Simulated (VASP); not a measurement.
Wanted: the native input for a VASP 6.6.1 run.

| Property | Result |
| --- | --- |
| Task | single point |
| Functional | PBE |
| Dispersion | D3(BJ) |
| Potentials or basis | VASP PAW PBE potentials, release 64 (Mo_sv, S) |
| Cutoff | 400 eV |
| k mesh | 9 × 9 × 1 |
| Occupations | gaussian, width 0.05 eV |
| Spin | no spin polarisation |
| Dipole correction | yes |
| Further INCAR settings | ALGO = Normal; EDIFF = 1e-06; NBANDS = 35; NELMDL = -8 |

The structure of MoS2 lies in POSCAR:

```
MoS2
1.0
    3.1540358824      0.0000000000      0.0000000000
   -1.5770179412      2.7314751986      0.0000000000
    0.0000000000      0.0000000000     23.7698271232
Mo S
2 4
Direct
    0.0000000000      0.0000000000      0.2552434615
    1.1666666667      1.6666666667      0.5144153810
    0.3333333333      0.6666666667      0.3210823829
    0.3333333333      0.6666666667      0.1893156385
    0.8333333333      1.0000000000      0.5803430685
    0.8333333333      1.0000000000      0.4485768683
```

This cell differs from its parent crystal: layers slid over each other, then relaxed in part.

The input as run:

INCAR

```
PREC = Accurate
ENCUT = 400
EDIFF = 1E-6
ISMEAR = 0
SIGMA = 0.05
LREAL = False
LASPH = True
NELM = 120
ALGO = Normal
ISIF = 2
LWAVE = False
LCHARG = False
LDIPOL = True
IDIPOL = 3
DIPOL = 0.5 0.5 0.385
GGA = PE
IVDW = 12
NBANDS = 35
GGA_COMPAT = False
NELMDL = -8
```

KPOINTS

```
regular mesh
0
Gamma
  9 9 1
```

Potentials or basis: VASP PAW PBE potentials, release 64 (Mo_sv, S).

Command:

```bash
$ cat potpaw_PBE.64/Mo_sv/POTCAR potpaw_PBE.64/S/POTCAR > POTCAR
$ mpirun -np 1 vasp_std > vasp.out
```

It gave:

```
Largest force              : 0.050 eV/Å
Band gap on the k mesh     : 1.34 eV (least direct gap 1.75 eV)
Dispersion energy per atom : -0.372 eV
```

Caveat: the cell differs from its parent crystal (layers slid over each other, then relaxed in part).

Run time: 10 min on 1 thread of Intel Xeon 8259CL (shared host), peak memory 0.38 GiB.
